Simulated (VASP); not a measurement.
# HoAuCl4 (P6/mmm) in VASP: further runs, part 2 of 2

VASP 6.6.1.

**4. Single point, PBE**

This run uses another cell than the first one, of 21.98 Å³/atom.

INCAR

```
SYSTEM = HoAuCl4
PREC = Accurate
ENCUT = 500
EDIFF = 1E-6
ISMEAR = 0
SIGMA = 0.1
LREAL = .FALSE.
LASPH = .TRUE.
NELM = 200
ALGO = Normal
ISIF = 2
LWAVE = .FALSE.
LCHARG = .FALSE.
GGA = PE
NBANDS = 33
GGA_COMPAT = .FALSE.
LMAXMIX = 6
```

KPOINTS

```
Automatic mesh
0
G
  12 12 6
  0 0 0
```

POSCAR

```
HoAuCl4
1.0
    4.8414417666      0.0000000000      0.0000000000
   -2.4207208833      4.1928115608      0.0000000000
    0.0000000000      0.0000000000      6.4956822694
Ho Au Cl
1 1 4
Direct
    0.0000000000      0.0000000000      0.5000000000
    0.0000000000      0.0000000000      0.0000000000
    0.3333333333      0.6666666667      0.7326055457
    0.3333333333      0.6666666667      0.2673944543
    0.6666666667      0.3333333333      0.2673944543
    0.6666666667      0.3333333333      0.7326055457
```

Potentials or basis: VASP PAW PBE potentials, release 64 (Ho_3, Au, Cl), 4f in core.

Command:

```
cat potpaw_PBE.64/Ho_3/POTCAR potpaw_PBE.64/Au/POTCAR potpaw_PBE.64/Cl/POTCAR > POTCAR
mpirun -np 1 vasp_std > vasp.out
```

OUTCAR:

```text
SYSTEM = HoAuCl4
   PREC = Accurate
   ENCUT = 500
   EDIFF = 1E-6
   ISMEAR = 0
   LREAL = .FALSE.
   LASPH = .TRUE.
   NELM = 200
   ISIF = 2
   GGA = PE

 ion  position               nearest neighbor table
   1  0.000  0.000  0.500-   3 3.18   4 3.18   5 3.18   6 3.18   3 3.18   4 3.18   5 3.18   6 3.18
                             5 3.18   6 3.18   3 3.18   4 3.18   2 3.25   2 3.25
   2  0.000  0.000  0.000-   1 3.25   1 3.25
   3  0.333  0.667  0.733-   1 3.18   1 3.18   1 3.18
   4  0.333  0.667  0.267-   1 3.18   1 3.18   1 3.18
   5  0.667  0.333  0.267-   1 3.18   1 3.18   1 3.18
   6  0.667  0.333  0.733-   1 3.18   1 3.18   1 3.18

  LATTYP: Found a hexagonal cell.
 ALAT       =     4.8414417666
 C/A-ratio  =     1.3416834453

  Lattice vectors:

 A1 = (   4.8414417666,   0.0000000000,   0.0000000000)
 A2 = (  -2.4207208833,   4.1928115608,   0.0000000000)
 A3 = (   0.0000000000,   0.0000000000,   6.4956822694)

Analysis of symmetry for initial positions (statically):
=====================================================================
 Subroutine PRICEL returns:
 Original cell was already a primitive cell.

 Routine SETGRP: Setting up the symmetry group for a
[... 175 lines left out ...]
  energy without entropy =      -18.26433734  energy(sigma->0) =      -18.27317521

 E-fermi :   3.6672     XC(G=0):  -9.9694

 val. band max:        3.6505219025   @ k =   0.2500   0.2500   0.1667
 cond. band min:       3.6677460233   @ k =   0.2500   0.2500   0.0000
 fundamental gap:      0.0172241209
 Fermi energy:         3.6672499525

 k-point     1 :       0.0000    0.0000    0.0000
  band No.  band energies     occupation
      1     -21.4871      2.00000
      2     -21.4089      2.00000
      3     -21.4089      2.00000
      4     -12.0415      2.00000
      5     -11.3558      2.00000
      6      -9.9187      2.00000
[... 853 lines left out ...]
     32       9.6479      0.00000
     33      10.2267      0.00000

 [... further k-points ...]
[... 5 lines left out ...]
  --------------------------------------------------------------------------------------
  -------------------------------------------------------------------------------------
  Total       -0.2013893     -0.2013893     -0.0918769      0.0000000      0.0000000      0.0000000
  in kB       -2.4470465     -2.4470465     -1.1163805      0.0000000      0.0000000      0.0000000
  external PRESSURE =      -2.0034912 kB  Pullay stress =       0.0000000 kB

 VOLUME and BASIS-vectors are now :
 -----------------------------------------------------------------------------
  energy-cutoff  :      500.00
  volume of cell :      131.86
      direct lattice vectors                 reciprocal lattice vectors
     4.841441767  0.000000000  0.000000000     0.206550042  0.119251722  0.000000000
    -2.420720883  4.192811561  0.000000000     0.000000000  0.238503445  0.000000000
     0.000000000  0.000000000  6.495682269     0.000000000  0.000000000  0.153948417

 POSITION                                       TOTAL-FORCE (eV/Angst)
 -----------------------------------------------------------------------------------
      0.00000      0.00000      3.24784         0.000000      0.000000      0.000000
      0.00000      0.00000      0.00000         0.000000      0.000000      0.000000
     -0.00000      2.79521      4.75877         0.000000      0.000000     -0.008234
     -0.00000      2.79521      1.73691        -0.000000      0.000000      0.008234
      2.42072      1.39760      1.73691        -0.000000     -0.000000      0.008234
      2.42072      1.39760      4.75877        -0.000000     -0.000000     -0.008234
 -----------------------------------------------------------------------------------
    total drift:                                0.000000     -0.000000      0.000000

  FREE ENERGIE OF THE ION-ELECTRON SYSTEM (eV)
  ---------------------------------------------------
  free  energy   TOTEN  =       -18.2820130890 eV

  energy  without entropy=      -18.2643373358  energy(sigma->0) =      -18.27317521
```

stdout:

```text
POSCAR found type information on POSCAR HoAuCl
 POSCAR found :  3 types and       6 ions
 scaLAPACK will be used
 LDA part: xc-table for (Slater+PW92), standard interpolation
 POSCAR, INCAR and KPOINTS ok, starting setup
 FFT: planning ... GRIDC
 FFT: planning ... GRID_SOFT
 FFT: planning ... GRID
 WAVECAR not read
 entering main loop
```

It took 5.1 min on 1 thread of Intel Xeon Platinum 8488C (Sapphire Rapids), shared host; peak memory 0.43 GiB.

What came out:

```yaml
Free_energy: -18.2820 eV
Pressure: -0.2 GPa
Largest_force: 0.008 eV/Å
Band_gap_on_the_k_mesh: zero (bands 24 and 25 overlap by 0.36 eV)
```

Forces in eV/Å, atoms in the order of the input:
```
Ho   0.000  0.000  0.000
Au   0.000  0.000  0.000
Cl   0.000  0.000 -0.008
Cl   0.000  0.000  0.008
Cl   0.000  0.000  0.008
Cl   0.000  0.000 -0.008
```

Stress tensor (GPa, compression positive):
```
-0.24  0.00  0.00
 0.00 -0.24  0.00
 0.00  0.00 -0.11
```

Levels at points of the mesh, in eV from the Fermi level:
| k point | band 20 | band 21 | band 22 | band 23 | band 24 | band 25 | band 26 | band 27 | band 28 | band 29 |
| --- | --- | --- | --- | --- | --- | --- | --- | --- | --- | --- |
| (0.00, 0.00, 0.00) | -1.78 | -1.60 | -0.89 | -0.89 | -0.48 | -0.21 | 3.17 | 3.17 | 3.68 | 3.94 |
| (0.50, 0.00, 0.00) | -1.39 | -0.78 | -0.74 | -0.72 | -0.23 | 0.01 | 3.27 | 3.45 | 3.62 | 3.79 |
| (0.00, 0.00, 0.50) | -1.90 | -1.90 | -1.03 | -0.87 | -0.87 | 0.68 | 1.06 | 3.26 | 3.26 | 3.87 |
| (0.50, 0.00, 0.50) | -1.44 | -1.25 | -1.20 | -0.93 | -0.10 | 0.79 | 1.59 | 3.30 | 3.30 | 3.31 |

Caveat: spin-orbit coupling is left out, which moves the levels of the heavy elements; the 4f electrons are frozen in the core, so they carry no moment and show no levels; the run has no spin polarisation. Spin polarisation is off, so any magnetic state and its effect on volume and gap are missing.

The gap in the log of VASP goes by the Fermi energy; the results here count the filled bands.